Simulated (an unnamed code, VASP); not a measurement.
One calculation of CaB6, two programs

The input INCAR:

```
SYSTEM = CaB6
ALGO = Normal ; EDIFF = 1E-6
EDIFFG = -0.01 ; ENCUT = 520
GGA = PS ; IBRION = 2
ISIF = 2 ; ISMEAR = 0
LASPH = .True. ; LCHARG = .False.
LREAL = .False. ; LWAVE = .False.
NELM = 80 ; NSW = 60
PREC = Accurate ; SIGMA = 0.1
```

Contents of KPOINTS:

```
k-points
0
Gamma
  8 8 8
  0 0 0
```

File POSCAR:

```
CaB6
1.0
    4.1450000000      0.0000000000      0.0000000000
    0.0000000000      4.1450000000      0.0000000000
    0.0000000000      0.0000000000      4.1450000000
Ca B
1 6
Direct
    0.5000000000      0.5000000000      0.5000000000
    0.0000000000      0.0000000000      0.2930000000
    0.0000000000      0.0000000000      0.7070000000
    0.2930000000      0.0000000000      0.0000000000
    0.7070000000      0.0000000000      0.0000000000
    0.0000000000      0.2930000000      0.0000000000
    0.0000000000      0.7070000000      0.0000000000
```

Input for the unnamed code:

```yaml
crystal:
  lattice:
    - [4.145, 0.0, 0.0]
    - [0.0, 4.145, 0.0]
    - [0.0, 0.0, 4.145]
  atoms:
    - { symbol: Ca, position: [0.5, 0.5, 0.5] }
    - { symbol: B, position: [0.0, 0.0, 0.293] }
    - { symbol: B, position: [0.0, 0.0, 0.707] }
    - { symbol: B, position: [0.293, 0.0, 0.0] }
    - { symbol: B, position: [0.707, 0.0, 0.0] }
    - { symbol: B, position: [0.0, 0.293, 0.0] }
    - { symbol: B, position: [0.0, 0.707, 0.0] }
basis:
  ecutwfc: 420
kpoints:
  mp_grid: { grid: [8, 8, 8] }
hamiltonian:
  xc: pbesol
scf:
  occupations: { method: gaussian, width: 0.1 }
output:
  forces: true
  stress: true
  eigenvalues: true
  write_density: true
  write_potential: true
  elf: true
  volumetric_format: npy
relax:
  adjacent_minimum: "off"
  f_tol: 0.01
  max_steps: 40
```

Alike in both runs: task relaxation of the atoms; functional PBEsol; k mesh 8 × 8 × 8; occupations gaussian, width 0.1 eV; no spin polarisation.

```csv
,VASP,unnamed code
version,VASP 6.6.1,unnamed code
potentials or method,"VASP PAW PBE potentials, release 64 (Ca_sv, B)","scalar-relativistic, plane waves, PAW"
plane-wave cutoff (eV),520,420
valence electrons in the cell,28,28
```

|  | VASP | unnamed code | unnamed code less VASP |
| --- | --- | --- | --- |
| gap on the k mesh at the Fermi level, each at its own relaxed structure (eV) | 0.07 | 0.07 | -0.001 |

VASP's potentials were made for PBE, not for PBEsol. The unnamed code's warnings: stress scf threshold loose.

How long it took:

|  | unnamed code | VASP |
| --- | --- | --- |
| wall time | 4.9 s | not given |
| run on | 2 threads | 1 core |
| processor | Intel Xeon Platinum 8488C (Sapphire Rapids) | Intel Xeon Platinum 8275CL (Skylake/Cascade Lake) |
| launch command | `dft run input.yaml --threads 2 --pin off --max-ram 5120MiB --backend cpu --events-out ev --progress --plain --runs-dir out` | `mpirun -np 1 vasp_std > vasp.out` |

Each time is that of a single run on a host shared with other jobs, which can slow it. The unnamed code's time covers its whole relaxation, of 5 steps. The unnamed code was a development build.
